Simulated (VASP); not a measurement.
Set up this calculation in VASP 6.6.1, as the native input.

```yaml
Task: single point
Functional: PBEsol
Potentials_or_basis: VASP PAW PBE potentials, release 64 (Ru_pv, Br)
Cutoff: 520 eV
k_mesh: 12 × 12 × 1
Occupations: fermi-dirac, width 0.02 eV
Spin: no spin polarisation
Dipole_correction: yes
Further_INCAR_settings: ALGO = Normal; EDIFF = 1e-06; NBANDS = 21
```

The structure of RuBr2 lies in POSCAR:

```
RuBr2
1.0
    3.7194085215      0.0000000000      0.0000000000
   -1.8597042607      3.2211022667      0.0000000000
    0.0000000000      0.0000000000     30.2001116944
Ru Br
1 2
Direct
    0.0000000000      0.0000000000      0.2980121428
    0.3333333333      0.6666666667      0.3406488665
    0.6666666667      0.3333333333      0.2553754192
```

One way to write it, as run:

INCAR

```
ALGO     = Normal         # electronic algorithm
DIPOL    = 0.5 0.5 0.298
EDIFF    = 1E-6           # SCF threshold, eV
ENCUT    = 520            # plane-wave cutoff, eV
GGA      = PS             # functional
IDIPOL   = 3            
ISIF     = 2              # what is computed and relaxed
ISMEAR   = -1             # smearing method
LASPH    = True           # aspherical terms in the spheres
LCHARG   = False          # write CHGCAR
LDIPOL   = True         
LREAL    = False          # projectors in reciprocal space
LWAVE    = False          # write WAVECAR
NBANDS   = 21             # bands
NELM     = 100            # most SCF steps
PREC     = Accurate       # precision mode
SIGMA    = 0.02           # smearing width, eV
```

KPOINTS

```
k-points
0
Gamma
  12 12 1
```

Potentials or basis: VASP PAW PBE potentials, release 64 (Ru_pv, Br).

Run with:

```console
$ cat potpaw_PBE.64/Ru_pv/POTCAR potpaw_PBE.64/Br/POTCAR > POTCAR
$ mpirun -np 1 vasp_std > vasp.out
```

It gave:

```json
{
  "Largest force": "0.013 eV/Å",
  "Band gap on the k mesh": "1.08 eV"
}
```

Caveat: the PAW data sets were made with another functional, which shifts forces and pressure a little.

Run time: 5.9 min on 1 thread of Oxide Virtual Turin-like Processor (shared host), peak memory 0.5 GiB.
